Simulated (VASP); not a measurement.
Runs of VASP 6.6.1 on CuI. The structure is that of space group F-43m (No. 216), or close to it. The cells are those of the table. 

```tsv
task	cell	gap on the mesh (eV)	pressure (GPa)
relaxation of cell and atoms	relaxed from a = 4.287 Å, angles 60.0°, 2 atoms	(b)	0.0
relaxation of cell and atoms	relaxed to 30 GPa from a = 4.287 Å, angles 60.0°, 2 atoms	1.93	30.1
relaxation of cell and atoms	relaxed to 10 GPa from a = 4.287 Å, angles 60.0°, 2 atoms	(a)	9.9
single point	a = 3.786 Å, angles 60.0°, 2 atoms	1.77	39.8
```

Alike in all rows: level PBE; potentials or basis VASP PAW PBE potentials, release 64 (Cu, I); no spin polarisation; k mesh 6 × 6 × 6; cutoff (eV) 600; smearing gaussian 0.01 eV.

Question: Estimate the missing entries.

Answer: (a) 1.61; (b) 1.12.

Caveats: spin-orbit coupling is left out, which moves the levels of the heavy elements; the cell is relaxed towards a set pressure, so the run minimises the enthalpy, not the energy (at least some runs); the cell stands under pressure (at least some runs).

A k mesh can miss the band edges, and the runs leave out spin-orbit coupling on I.

Wall time of the runs with 2 atoms in the input: PBE single point, 20 s on one MPI rank of Intel Xeon 8481C; PBE cell relaxation (3 runs), 37 s to 1.8 min each on one MPI rank of Intel Xeon (Emerald Rapids). Launch command: `mpirun -np 1 vasp_std > vasp.out`. This isn't a like-for-like benchmark. The hosts were shared, so the times are rough.
